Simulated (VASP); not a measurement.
# BeTe (I-4m2) in VASP: single point with HSE06

Aim: the single point of BeTe with HSE06.

Program: VASP 6.6.1. These are calculated values, not measurements. Logs are shortened: lines on timing, memory, paths and dates and some standing lists are left out, and cuts for length are marked.

## Step 1: The cell of the first run

Symmetry: I-4m2, No. 119, tetragonal system. Conventional cell: a = 3.880 Å, b = 3.880 Å, c = 5.782 Å, α = 90.00°, β = 90.00°, γ = 90.00°. Be (site symmetry -4m2) has 4 Te at 2.42 Å within 3.2 Å. Te (site symmetry -4m2) has 4 Be at 2.42 Å within 3.2 Å.

## Step 2: Single point, HSE06 (epitaxial xy strain -3.0%)

Contents of POSCAR:

```
BeTe
1.0
    0.0000000000      2.7437649167      2.8909264501
    2.7437649167      0.0000000000      2.8909264501
    2.7437649167      2.7437649167      0.0000000000
Be Te
1 1
Direct
    0.0000000000      0.0000000000      0.0000000000
    0.2500000000      0.2500000000      0.2500000000
```

Contents of INCAR.step1:

```
  ALGO = Normal
  EDIFF = 1E-5
  ENCUT = 520
  GGA = PE
  ISIF = 2
  ISMEAR = 0
  LASPH = True
  LREAL = False
  LWAVE = True
  NBANDS = 11
  NELM = 80
  PREC = Accurate
  SIGMA = 0.01
```

Contents of INCAR.step2:

```
  ALGO = Normal
  EDIFF = 1E-6
  ENCUT = 520
  GGA = PE
  HFSCREEN = 0.2079
  ISIF = 2
  ISMEAR = 0
  ISTART = 1
  LASPH = True
  LCHARG = True
  LELF = True
  LHFCALC = True
  LREAL = False
  LVHAR = True
  LWAVE = False
  NBANDS = 11
  NELM = 80
  PREC = Accurate
  PRECFOCK = Normal
  SIGMA = 0.01
```

Contents of KPOINTS:

```
k-points
0
Gamma
  6 6 6
```

Potentials or basis: VASP PAW PBE potentials, release 64 (Be, Te).

Run with:

```sh
> cat potpaw_PBE.64/Be/POTCAR potpaw_PBE.64/Te/POTCAR > POTCAR
> cp INCAR.step1 INCAR
> mpirun -np 1 vasp_std > vasp.out
> cp INCAR.step2 INCAR
> mpirun -np 1 vasp_std > vasp.out
```

OUTCAR:

```text
EDIFF = 1E-6
   ENCUT = 520
   GGA = PE
   HFSCREEN = 0.2079
   ISIF = 2
   ISMEAR = 0
   ISTART = 1
   LASPH = True
   LHFCALC = True
   LREAL = False
   NELM = 80
   PREC = Accurate
   PRECFOCK = Normal

 ion  position               nearest neighbor table
   1  0.000  0.000  0.000-   2 2.42   2 2.42   2 2.42   2 2.42
   2  0.250  0.250  0.250-   1 2.42   1 2.42   1 2.42   1 2.42

  LATTYP: Found a body centered tetragonal cell.
 ALAT       =     3.8802695572
 C/A-ratio  =     1.4900647532

  Lattice vectors:

 A1 = (  -2.7437649167,   0.0000000000,   2.8909264501)
 A2 = (   2.7437649167,   0.0000000000,   2.8909264501)
 A3 = (   0.0000000000,   2.7437649167,  -2.8909264501)

Analysis of symmetry for initial positions (statically):
=====================================================================
 Subroutine PRICEL returns:
 Original cell was already a primitive cell.

 Routine SETGRP: Setting up the symmetry group for a
 body centered tetragonal supercell.

 Subroutine GETGRP returns: Found  8 space group operations
 (whereof  8 operations were pure point group operations)
 out of a pool of 16 trial point group operations.

The static configuration has the point symmetry D_2d.

Analysis of symmetry for dynamics (positions and initial velocities):
=====================================================================
 Subroutine PRICEL returns:
 Original cell was already a primitive cell.

 Routine SETGRP: Setting up the symmetry group for a
 body centered tetragonal supercell.

 Subroutine GETGRP returns: Found  8 space group operations
 (whereof  8 operations were pure point group operations)
 out of a pool of 16 trial point group operations.

The dynamic configuration has the point symmetry D_2d.

 Subroutine INISYM returns: Found  8 space group operations
 (whereof  8 operations are pure point group operations),
 and found     1 'primitive' translations

----------------------------------------------------------------------------------------

                                     Primitive cell

  volume of cell :      43.5272

  direct lattice vectors                    reciprocal lattice vectors
     0.000000000  2.743764917  2.890926450    -0.182231356  0.182231356  0.172954936
     2.743764917  0.000000000  2.890926450     0.182231356 -0.182231356  0.172954936
     2.743764917  2.743764917  0.000000000     0.182231356  0.182231356 -0.172954936

  length of vectors
     3.985687100  3.985687100  3.880269557     0.310370656  0.310370656  0.310370656

[... 97 lines left out ...]
   IALGO  =     38    algorithm
   IMIX   =      1    mixing-type and parameters
     AMIX     =   0.40;   BMIX     =  1.00
     AMIX_MAG =   1.60;   BMIX_MAG =  1.00
  volume/ion in A,a.u.               =      21.76       146.87
  Fermi-wavevector in a.u.,A,eV,Ry     =   0.930789  1.758936 11.787653  0.866368
  Thomas-Fermi vector in A             =   2.057214
   LORBIT       =      0    0 simple, 1 ext, 2 COOP (PROOUT), +10 PAW based schemes
   GGA     = PE    functional components
   LHFCALC =     T    Hartree Fock is set to
   PRECFOCK=normal    Normal, Fast or Accurate (Low or Medium for compatibility)
   ENCUT4O =  -1.0   cutoff for four orbital integrals eV
   NKREDX  =     1    reduce k-point grid by
   NKREDY  =     1    reduce k-point grid by
   NKREDZ  =     1    reduce k-point grid by
   AEXX    =    0.2500 exact exchange contribution
   HFSCREEN=    0.2079 screening length (either q_TF or 0.3 A-1)
   HFSCREENC=   0.2079 screening length for correlation (either q_TF or 0.3 A-1)
   ENCUTFOCK=  -1.0 apply spherical cutoff to Coloumb kernel
   IVDW    =     0    specifies the selected vdW correction
   LEPSILON=     F    determine dielectric tensor
   LRPA    =     F    only Hartree local field effects (RPA)
 non-spin polarized calculation
 Gauss-broadening in eV      SIGMA  =   0.01
  energy-cutoff  :      520.00
  volume of cell :       43.53
 maximum number of plane-waves:      1183
 NGX is ok and might be reduce to    30

 number of electron       8.0000000 magnetization

 Free energy of the ion-electron system (eV)
  ---------------------------------------------------
  ext. energy  EPLUGINS =         0.00000000
  ---------------------------------------------------
  free energy    TOTEN  =        -8.73076788 eV

  energy without entropy =       -8.73076788  energy(sigma->0) =       -8.73076788

 E-fermi :   5.0731     XC(G=0):  -7.6490

 val. band max:        5.0225582576   @ k =   0.0000   0.0000   0.0000
 cond. band min:       7.3625032080   @ k =   0.5000   0.0000   0.5000
 fundamental gap:      2.3399449504
 Fermi energy:         5.0731299033

 k-point     1 :       0.0000    0.0000    0.0000
  band No.  band energies     occupation
      1      -8.7214      2.00000
      2       4.6891      2.00000
      3       5.0226      2.00000
      4       5.0226      2.00000
      5       9.3423      0.00000
      6       9.3423      0.00000
      7       9.4478      0.00000
      8       9.6738      0.00000
      9      14.3362      0.00000
     10      15.6336      0.00000
     11      16.5525      0.00000
[... 309 lines left out ...]
 k-point    24 :       0.5000   -0.0000    0.3333
  band No.  band energies     occupation
      1      -6.6699      2.00000
      2      -0.4211      2.00000
      3       1.3123      2.00000
      4       2.1438      2.00000
      5       7.9876      0.00000
      6       9.5839      0.00000
      7      13.7064      0.00000
      8      14.7081      0.00000
      9      17.0301      0.00000
     10      18.4012      0.00000
     11      19.0602      0.00000

 [... further k-points ...]

------------------------ aborting loop because EDIFF is reached ----------------------------------------

  FORCE on cell =-STRESS in cart. coord.  units (eV):
  Direction    XX          YY          ZZ          XY          YZ          ZX
  --------------------------------------------------------------------------------------
  -------------------------------------------------------------------------------------
  Total        0.7441774      0.7441774     -0.2872524      0.0000000      0.0000000      0.0000000
  in kB       27.3921567     27.3921567    -10.5733705      0.0000000      0.0000000      0.0000000
  external PRESSURE =      14.7369809 kB  Pullay stress =       0.0000000 kB

 VOLUME and BASIS-vectors are now :
 -----------------------------------------------------------------------------
  energy-cutoff  :      520.00
  volume of cell :       43.53
      direct lattice vectors                 reciprocal lattice vectors
     0.000000000  2.743764917  2.890926450    -0.182231356  0.182231356  0.172954936
     2.743764917  0.000000000  2.890926450     0.182231356 -0.182231356  0.172954936
     2.743764917  2.743764917  0.000000000     0.182231356  0.182231356 -0.172954936

 POSITION                                       TOTAL-FORCE (eV/Angst)
 -----------------------------------------------------------------------------------
      0.00000      0.00000      0.00000        -0.000000     -0.000000     -0.000000
      1.37188      1.37188      1.44546         0.000000      0.000000      0.000000
 -----------------------------------------------------------------------------------
    total drift:                                0.000000      0.000000      0.000000

  FREE ENERGIE OF THE ION-ELECTRON SYSTEM (eV)
  ---------------------------------------------------
  free  energy   TOTEN  =        -8.7307678824 eV

  energy  without entropy=       -8.7307678824  energy(sigma->0) =       -8.73076788
```

Wall time 42 min (1 thread of Oxide Virtual Turin-like, shared host); peak memory 0.27 GiB.

Results:

```yaml
Free_energy: -8.7308 eV
Pressure: 1.5 GPa
Band_gap_on_the_k_mesh: 2.34 eV (least direct gap 4.32 eV)
```

Caveat: the cell differs from its parent crystal (epitaxial xy strain -3.0%); the PAW data sets were made with another functional, which shifts forces and pressure a little; spin-orbit coupling is left out, which moves the levels of the heavy elements. A k mesh can miss the band edges.
